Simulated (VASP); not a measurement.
The system is Sr2Re.

```
Sr Re
1.0
     4.30437    0.00000    0.00000
    -2.15219    3.72770    0.00000
     0.00000    0.00000    4.64758
Sr Re
2 1
Direct
  0.33333 0.66667 0.50000
  0.66667 0.33333 0.50000
  0.00000 0.00000 0.00000
```

```yaml
Program: VASP 6.6.1
Task: relaxation of cell and atoms
Functional: PBE
Potentials_or_basis: VASP PAW PBE potentials, release 64 (Sr_sv, Re)
Cutoff: 600 eV
k_mesh: 6 × 6 × 4
Occupations: gaussian, width 0.1 eV
Spin: no spin polarisation
```

At the start: pressure 12.3 GPa; volume 24.86 Å³/atom.

**Question.** Where does the relaxation end?

**Answer.** Over 9 steps the energy falls by 1673.4 meV/atom and the volume is 25.59 Å³/atom (+3.0 %); space group P6/mmm (No. 191, to 0.1 Å) before and after.

Step by step:
```tsv
step	energy change (eV)	largest force (eV/Å)	pressure (GPa)	volume (Å³)
1	0.0000	0.0000	12.29	74.57
2	-3.0144	0.0000	-3.34	94.29
3	-3.3954	0.0000	-5.26	99.95
4	-3.7028	0.0000	-8.00	110.11
5	-3.6364	0.0000	-6.75	105.01
6	-4.8472	0.0000	-4.92	86.92
7	-4.9066	0.0000	-3.73	83.59
8	-5.0095	0.0000	1.44	74.89
9	-5.0202	0.0000	0.04	76.78
```

Final structure:
```xyz
3
Lattice="5.4948 0.0000 0.0000 -2.7474 4.7587 0.0000 0.0000 0.0000 2.9365" Properties=species:S:1:pos:R:3 pbc="T T T"
Sr    0.0000    3.1724    1.4682
Sr    2.7474    1.5862    1.4682
Re    0.0000    0.0000    0.0000
```

Caveat: a cell axis changed by over 15 % at a fixed basis, so the end point is rough.

Time and hardware: the PBE cell relaxation behind this (3 atoms in its input) needed 6.5 min of wall time on one MPI rank of Intel Xeon (Emerald Rapids). The command was `mpirun -np 1 vasp_std > vasp.out`. The host was shared, so the time is rough.
